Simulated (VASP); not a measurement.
# GaN (P6_3mc) in VASP: single point with r2SCAN

Aim: the single point of GaN with r2SCAN.

All numbers are computed with VASP 6.6.1; they aren't measurements. Logs are shortened: lines on timing, memory, paths and dates and some standing lists are left out, and cuts for length are marked.

### 1 The cell of the first run

It takes space group P6_3mc (No. 186, hexagonal). The conventional cell has a = 3.183 Å, b = 3.183 Å, c = 5.184 Å, α = 90.00°, β = 90.00°, γ = 120.00°. Ga (site symmetry 3m) has 4 N at 1.95 Å within 2.6 Å. Within 2.6 Å of N (site symmetry 3m) lie 4 Ga at 1.95 Å.

### 2 Single point, r2SCAN

File POSCAR:

```
GaN
1.0
    3.1831025582      0.0000000000      0.0000000000
   -1.5915512791      2.7566476782      0.0000000000
    0.0000000000      0.0000000000      5.1835786677
Ga N
2 2
Direct
    0.3333333333      0.6666666667     -0.0008903618
    0.6666666667      0.3333333333      0.4991096382
    0.3333333333      0.6666666667      0.3758903618
    0.6666666667      0.3333333333      0.8758903618
```

File INCAR.step1:

```
SYSTEM = GaN
PREC = Accurate ; ENCUT = 1460
ISMEAR = 0 ; SIGMA = 0.01
LREAL = .False. ; LASPH = .True.
NELM = 120 ; NBANDS = 26
GGA = PE ; ALGO = Normal
EDIFF = 1E-5 ; LWAVE = .True.
LCHARG = .False. ; GGA_COMPAT = .False.
```

File INCAR.step2:

```
SYSTEM = GaN
PREC = Accurate ; ENCUT = 1460
EDIFF = 1E-6 ; ISMEAR = 0
SIGMA = 0.01 ; LREAL = .False.
LASPH = .True. ; NELM = 120
ALGO = Normal ; ISIF = 2
LWAVE = .False. ; LCHARG = .False.
METAGGA = R2SCAN ; LMIXTAU = .True.
NBANDS = 26 ; ISTART = 1
GGA_COMPAT = .False.
```

File KPOINTS:

```
regular mesh
0
Gamma
  8 8 4
  0 0 0
```

Potentials or basis: VASP PAW PBE potentials, release 64 (Ga_d, N_h).

On the command line:

```console
cat potpaw_PBE.64/Ga_d/POTCAR potpaw_PBE.64/N_h/POTCAR > POTCAR
cp INCAR.step1 INCAR
mpirun -np 1 vasp_std > vasp.out
cp INCAR.step2 INCAR
mpirun -np 1 vasp_std > vasp.out
```

OUTCAR:

```text
SYSTEM = GaN
   PREC = Accurate
   ENCUT = 1460
   EDIFF = 1E-6
   ISMEAR = 0
   LREAL = .False.
   LASPH = .True.
   NELM = 120
   ISIF = 2
   METAGGA = R2SCAN
   ISTART = 1

 ion  position               nearest neighbor table
   1  0.333  0.667  0.999-   4 1.95   4 1.95   4 1.95   3 1.95
   2  0.667  0.333  0.499-   3 1.95   3 1.95   3 1.95   4 1.95
   3  0.333  0.667  0.376-   2 1.95   2 1.95   2 1.95   1 1.95
   4  0.667  0.333  0.876-   1 1.95   1 1.95   1 1.95   2 1.95

  LATTYP: Found a hexagonal cell.
 ALAT       =     3.1831025582
 C/A-ratio  =     1.6284673751

  Lattice vectors:

 A1 = (   3.1831025582,   0.0000000000,   0.0000000000)
 A2 = (  -1.5915512791,   2.7566476782,   0.0000000000)
 A3 = (   0.0000000000,   0.0000000000,   5.1835786677)

Analysis of symmetry for initial positions (statically):
=====================================================================
 Subroutine PRICEL returns:
 Original cell was already a primitive cell.

 Routine SETGRP: Setting up the symmetry group for a
 hexagonal supercell.

 Subroutine GETGRP returns: Found 12 space group operations
 (whereof  6 operations were pure point group operations)
 out of a pool of 24 trial point group operations.

The static configuration has the point symmetry C_3v.
 The point group associated with its full space group is C_6v.

Analysis of symmetry for dynamics (positions and initial velocities):
=====================================================================
 Subroutine PRICEL returns:
 Original cell was already a primitive cell.

 Routine SETGRP: Setting up the symmetry group for a
 hexagonal supercell.

 Subroutine GETGRP returns: Found 12 space group operations
 (whereof  6 operations were pure point group operations)
 out of a pool of 24 trial point group operations.

The dynamic configuration has the point symmetry C_3v.
 The point group associated with its full space group is C_6v.

 Subroutine INISYM returns: Found 12 space group operations
 (whereof  6 operations are pure point group operations),
 and found     1 'primitive' translations

----------------------------------------------------------------------------------------

                                     Primitive cell

  volume of cell :      45.4843

  direct lattice vectors                    reciprocal lattice vectors
     3.183102558  0.000000000  0.000000000     0.314158901  0.181379726  0.000000000
    -1.591551279  2.756647678  0.000000000     0.000000000  0.362759452  0.000000000
     0.000000000  0.000000000  5.183578668     0.000000000  0.000000000  0.192916914

  length of vectors
[... 90 lines left out ...]
   IBRION =     -1    ionic relax: 0-MD 1-quasi-New 2-CG
   NFREE  =      0    steps in history (QN), initial steepest desc. (CG)
   ISIF   =      2    stress and relaxation
   ISYM   =      2    0-nonsym 1-usesym 2-fastsym
   POTIM  = 0.5000    time-step for ionic-motion
   TEBEG  =    0.0;   TEEND  =   0.0 temperature during run
   PSTRESS=    0.0 pullay stress
   NELECT =      36.0000    total number of electrons
   NUPDOWN=      -1.0000    fix difference up-down
   EMIN   =  10.00;   EMAX   =-10.00  energy-range for DOS
   EFERMI =   0.00;   METHOD = LEGACY
   ISMEAR =     0;   SIGMA  =   0.01  broadening in eV -4-tet -1-fermi 0-gaus
   EFERMI_NEDOS =   21; number of points for ismear=-14 and -15
   IALGO  =     38    algorithm
   IMIX   =      4    mixing-type and parameters
     AMIX     =   0.40;   BMIX     =  1.00
     AMIX_MAG =   1.60;   BMIX_MAG =  1.00
  volume/ion in A,a.u.               =      11.37        76.74
  Fermi-wavevector in a.u.,A,eV,Ry     =   1.514334  2.861677 31.201000  2.293209
  Thomas-Fermi vector in A             =   2.624006
   LORBIT       =      0    0 simple, 1 ext, 2 COOP (PROOUT), +10 PAW based schemes
   METAGGA = R2SCAN    functional components
   LHFCALC =     F    Hartree Fock is set to
   AEXX    =    0.0000 exact exchange contribution
   IVDW    =     0    specifies the selected vdW correction
   LEPSILON=     F    determine dielectric tensor
   LRPA    =     F    only Hartree local field effects (RPA)
 non-spin polarized calculation
 Gauss-broadening in eV      SIGMA  =   0.01
  energy-cutoff  :     1460.00
  volume of cell :       45.48
 maximum number of plane-waves:      5787
 NGX is ok and might be reduce to    40

 number of electron      36.0000001 magnetization

 Free energy of the ion-electron system (eV)
  ---------------------------------------------------
  ext. energy  EPLUGINS =         0.00000000
  ---------------------------------------------------
  free energy    TOTEN  =       -43.82759403 eV

  energy without entropy =      -43.82759403  energy(sigma->0) =      -43.82759403

 E-fermi :   5.4690     XC(G=0): -12.6558

 val. band max:        5.3988464142   @ k =   0.0000   0.0000   0.0000
 cond. band min:       7.7413609094   @ k =   0.0000   0.0000   0.0000
 fundamental gap:      2.3425144952
 Fermi energy:         5.4690284889

 k-point     1 :       0.0000    0.0000    0.0000
  band No.  band energies     occupation
      1     -11.4149      2.00000
      2     -10.4087      2.00000
      3      -8.4298      2.00000
      4      -8.4143      2.00000
      5      -8.4143      2.00000
      6      -8.3458      2.00000
[... 685 lines left out ...]
     25      18.3250      0.00000
     26      18.3250      0.00000

 [... further k-points ...]

------------------------ aborting loop because EDIFF is reached ----------------------------------------

  FORCE on cell =-STRESS in cart. coord.  units (eV):
  Direction    XX          YY          ZZ          XY          YZ          ZX
  --------------------------------------------------------------------------------------
  -------------------------------------------------------------------------------------
  Total        0.3071614      0.3071614      0.2789232      0.0000000      0.0000000      0.0000000
  in kB       10.8197095     10.8197095      9.8250233      0.0000000      0.0000000      0.0000000
  external PRESSURE =      10.4881474 kB  Pullay stress =       0.0000000 kB

 VOLUME and BASIS-vectors are now :
 -----------------------------------------------------------------------------
  energy-cutoff  :     1460.00
  volume of cell :       45.48
      direct lattice vectors                 reciprocal lattice vectors
     3.183102558  0.000000000  0.000000000     0.314158901  0.181379726  0.000000000
    -1.591551279  2.756647678  0.000000000     0.000000000  0.362759452  0.000000000
     0.000000000  0.000000000  5.183578668     0.000000000  0.000000000  0.192916914

 POSITION                                       TOTAL-FORCE (eV/Angst)
 -----------------------------------------------------------------------------------
     -0.00000      1.83777      5.17896        -0.000000     -0.000000      0.000604
      1.59155      0.91888      2.58717        -0.000000      0.000000      0.000604
     -0.00000      1.83777      1.94846         0.000000      0.000000     -0.000604
      1.59155      0.91888      4.54025        -0.000000     -0.000000     -0.000604
 -----------------------------------------------------------------------------------
    total drift:                               -0.000000      0.000000     -0.008074

  FREE ENERGIE OF THE ION-ELECTRON SYSTEM (eV)
  ---------------------------------------------------
  free  energy   TOTEN  =       -43.8275940342 eV

  energy  without entropy=      -43.8275940342  energy(sigma->0) =      -43.82759403
```

OUTCAR.step1:

```text
SYSTEM = GaN
   PREC = Accurate
   ENCUT = 1460
   ISMEAR = 0
   LREAL = .False.
   LASPH = .True.
   NELM = 120
[... 927 lines left out ...]
      1.59155      0.91888      2.58717        -0.000000     -0.000000      0.005377
     -0.00000      1.83777      1.94846         0.000000      0.000000     -0.005377
      1.59155      0.91888      4.54025         0.000000     -0.000000     -0.005377
 -----------------------------------------------------------------------------------
    total drift:                               -0.000000      0.000000      0.000612

  FREE ENERGIE OF THE ION-ELECTRON SYSTEM (eV)
  ---------------------------------------------------
  free  energy   TOTEN  =       -24.3154656104 eV

  energy  without entropy=      -24.3154656104  energy(sigma->0) =      -24.31546561
```

Wall time 8.3 min (1 thread of Intel Xeon Platinum 8375C at 2.90GHz (Ice Lake), shared host); peak memory 0.45 GiB.

Results:

| Quantity | Value |
| --- | --- |
| Free energy | -43.8276 eV |
| Pressure | 1.0 GPa |
| Band gap on the k mesh | 2.34 eV |

Levels at points of the mesh, in eV from the valence-band top:
```
           k point  band 14  band 15  band 16  band 17  band 18  band 19  band 20  band 21  band 22  band 23
(0.00, 0.00, 0.00)    -1.07    -1.07    -0.04     0.00     0.00     2.34     4.81     9.96    10.59    10.59
(0.50, 0.00, 0.00)    -5.39    -4.30    -2.83    -2.24    -1.03     5.58     6.12     6.55     9.35    11.07
(0.00, 0.00, 0.50)    -3.93    -0.55    -0.55    -0.55    -0.55     4.77     4.77     9.18     9.18    11.11
(0.50, 0.00, 0.50)    -6.72    -2.01    -2.01    -1.95    -1.95     4.89     4.89     8.42     8.42    10.76
```

Caveat: the PAW data sets were made with another functional, which shifts forces and pressure a little. r2SCAN opens gaps a little over a GGA but as a rule still falls short of measured ones.
